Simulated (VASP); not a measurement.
Set up this calculation in VASP 6.6.1, as the native input.

```
Task                   : single point
Functional             : PBE
Potentials or basis    : VASP PAW PBE potentials, release 64 (In_d, Sb)
Cutoff                 : 520 eV
k mesh                 : 2 × 2 × 2
Occupations            : fermi-dirac, width 0.02 eV
Spin                   : no spin polarisation
Dipole correction      : no
Further INCAR settings : LREAL = Auto; ALGO = Normal; EDIFF = 1e-07; NBANDS = 86
```

The structure of InSb lies in POSCAR:

```
InSb
1.0
    0.0000000000      6.0844212426      6.0844212426
    6.0844212426      0.0000000000      6.0844212426
    6.0844212426      6.0844212426      0.0000000000
In Sb
8 8
Direct
    0.0040483719      0.0005620913     -0.0046717673
   -0.0017102695      0.0056927354      0.4974665427
   -0.0039992300      0.4965696620      0.0039997231
   -0.0011096372      0.5000132928      0.5006028312
    0.5015293778      0.0012352859      0.0015224127
    0.4958629391      0.0049503476      0.5000916075
    0.5064774244      0.4947742571     -0.0034558751
    0.5008458288      0.4942336962      0.4997269056
    0.2458192719      0.2564674499      0.2527078482
    0.2446146380      0.2504653178      0.7544075791
    0.2522379597      0.7463488833      0.2495192130
    0.2560949411      0.7492424206      0.7516198037
    0.7495892901      0.2533034677      0.2465730002
    0.7506427182      0.2475046418      0.7469805786
    0.7492704430      0.7483275432      0.2517881223
    0.7498969611      0.7501967431      0.7508521876
```

One way to write it, as run:

INCAR

```
PREC = Accurate ; ENCUT = 520
EDIFF = 1E-7 ; ISMEAR = -1
SIGMA = 0.02 ; LREAL = Auto
LASPH = True ; NELM = 100
ALGO = Normal ; ISIF = 2
LWAVE = False ; LCHARG = False
GGA = PE ; NBANDS = 86
```

KPOINTS

```
regular mesh
0
Gamma
  2 2 2
```

Potentials or basis: VASP PAW PBE potentials, release 64 (In_d, Sb).

Run with:

```console
$ cat potpaw_PBE.64/In_d/POTCAR potpaw_PBE.64/Sb/POTCAR > POTCAR
$ mpirun -np 1 vasp_std > vasp.out
```

Results of the run:

```yaml
Pressure: 3.5 GPa
Largest_force: 0.462 eV/Å
Band_gap_on_the_k_mesh: zero (bands 72 and 73 overlap by 0.38 eV)
```

Caveat: the k points lie up to 0.45 Å⁻¹ apart; the atoms stand as in a frame of molecular dynamics; semilocal functionals underestimate gaps, so a narrow gap can read as zero; spin-orbit coupling is left out, which moves the levels of the heavy elements.

It took 19 min on 1 thread of Intel(R) Xeon(R) Platinum 8375C CPU @ 2.90GHz (Ice Lake), with other jobs on the host, peak memory 0.67 GiB.
